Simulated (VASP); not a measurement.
A run of VASP 6.6.1 is set up as follows.

INCAR

```
PREC = Accurate
ENCUT = 520
EDIFF = 1E-7
ISMEAR = 0
SIGMA = 0.1
LREAL = False
LASPH = True
NELM = 60
ALGO = Fast
ISIF = 2
LWAVE = False
LCHARG = False
GGA = PE
NBANDS = 38
```

The input KPOINTS:

```
Automatic mesh
0
Gamma
  4 4 6
```

POSCAR

```
SiSn4
1.0
    3.8494165000     -4.6163895800      0.0000000000
    3.8494165000      4.6163895800      0.0000000000
    0.0000000000      0.0000000000      3.5077117000
Si Sn
1 4
Direct
    0.5000000000      0.5000000000      0.5000000000
    0.7327440800      0.2672559200      0.5000000000
    0.2835574700      0.2835574700      0.0000000000
    0.7164425300      0.7164425300      0.0000000000
    0.2672559200      0.7327440800      0.5000000000
```

Potentials or basis: VASP PAW PBE potentials, release 64 (Si, Sn_d).

The run is started by

```sh
$ cat potpaw_PBE.64/Si/POTCAR potpaw_PBE.64/Sn_d/POTCAR > POTCAR
$ mpirun -np 1 vasp_std > vasp.out
```

What does it give for the largest force?

8.276 eV/Å.

Estimate the band gap on the k mesh.

zero (bands 30 and 31 overlap by 2.28 eV).

Forces in eV/Å, atoms in the order of the input:
```
Si   0.000  0.000  0.000
Sn   0.000 -8.276  0.000
Sn  -4.627  0.000  0.000
Sn   4.627  0.000  0.000
Sn   0.000  8.276  0.000
```

Caveat: spin-orbit coupling is left out, which moves the levels of the heavy elements; forces of over 1 eV/Å act on the atoms, so gaps and moduli don't describe the material at rest.

The PBE single point behind this (5 atoms in its input) needed 2.2 min on one MPI rank of AMD EPYC 9755. The host was shared, so the time is rough.
